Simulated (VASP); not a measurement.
A run of VASP 6.6.1:

The input INCAR:

```
SYSTEM = Zr12NO
PREC = Accurate
ENCUT = 520
EDIFF = 1E-6
ISMEAR = 0
SIGMA = 0.1
LREAL = .False.
LASPH = .True.
NELM = 120
ALGO = Normal
ISIF = 2
LWAVE = .False.
LCHARG = .False.
GGA = PE
IVDW = 12
NBANDS = 90
GGA_COMPAT = .False.
NELMDL = -8
```

KPOINTS

```
Automatic mesh
0
Gamma
  1 1 1
  0 0 0
```

Contents of POSCAR:

```
Zr12NO
1.0
    6.4600000000      0.0000000000      0.0000000000
    3.2300000000      5.5945240000      0.0000000000
    0.0000000000      0.0000000000     17.1453900000
Zr N O
12 1 1
Direct
    0.0000000000      0.0000000000      0.0583247159
    0.5000000000      0.0000000000      0.0583247159
    0.0000000000      0.5000000000      0.0583247159
    0.5000000000      0.5000000000      0.0583247159
    0.1712956906      0.1977278138      0.2336345222
    0.6729599584      0.1922333339      0.2339015910
    0.1714677791      0.6902771353      0.2335207890
    0.6754153758      0.6909958738      0.2338037222
    0.0526668659      0.0418764849      0.3997560277
    0.5218506610      0.0475373776      0.4012031806
    0.0454146341      0.5313976667      0.3974386701
    0.5441234832      0.5223329098      0.3944234573
    0.4365392253      0.7606648930      0.4775246291
    0.3367764322      0.9823536372      0.5049438362
```

Potentials or basis: VASP PAW PBE potentials, release 64 (Zr_sv, N, O).

Command:

```bash
$ cat potpaw_PBE.64/Zr_sv/POTCAR potpaw_PBE.64/N/POTCAR potpaw_PBE.64/O/POTCAR > POTCAR
$ mpirun -np 1 vasp_gam > vasp.out
```

Hardware: 1 thread of Intel(R) Xeon(R) Processor (Emerald Rapids), with other jobs on the host.

Question: Estimate the wall time of this run.

Answer: Run time: 4.7 min on 1 thread of Intel(R) Xeon(R) Processor (Emerald Rapids), on a shared host, peak memory 0.57 GiB. Counts: scf iterations 29, k points 1.
